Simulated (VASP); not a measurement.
Crystal: Sn2Ge.

```
Ge Sn
1.0
     4.45511    0.00000    0.00000
    -2.22756    3.85824    0.00000
     0.00000    0.00000   10.84443
Ge Sn
2 4
Cartesian
  0.0000 2.5722 7.6680
  2.2276 1.2861 3.1764
  0.0000 0.0000 3.9956
  2.2276 1.2861 0.5256
  0.0000 0.0000 6.8488
  0.0000 2.5722 10.3188
```

Base run:

- Program: VASP 6.6.1
- Functional: PBE
- Potentials or basis: VASP PAW PBE potentials, release 64 (Ge_d, Sn_d)
- Cutoff: 520 eV
- k mesh: 6 × 6 × 2
- Occupations: fermi-dirac, width 0.02 eV
- Spin: no spin polarisation

Its results: band gap on the k mesh zero (bands 42 and 43 overlap by 0.23 eV); pressure 1.9 GPa; largest force 0.091 eV/Å.

**Question.** The run is repeated on the same cell with these changes: functional from PBE to r2SCAN; further incar settings from ALGO = Normal; EDIFF = 1e-06; NBANDS = 51 to ALGO = Normal; EDIFF = 1e-07; NBANDS = 51. What comes out?

**Answer.** Band gap on the k mesh zero (bands 42 and 43 overlap by 0.21 eV); pressure 0.0 GPa; largest force 0.004 eV/Å.

Caveats: semilocal functionals underestimate gaps, and a narrow one can read as zero; spin-orbit coupling is left out, which moves the levels of the heavy elements; the PAW data sets were made with another functional, which shifts forces and pressure a little (at least some runs).

Wall time of the runs with 6 atoms in the input: PBE single point, 2.4 min; r2SCAN single point, 10 min. They ran on one MPI rank of virtual AMD Turin. Launch command: `mpirun -np 1 vasp_std > vasp.out`. The times give a sense of scale, and aren't a controlled comparison. The hosts were shared with other jobs.
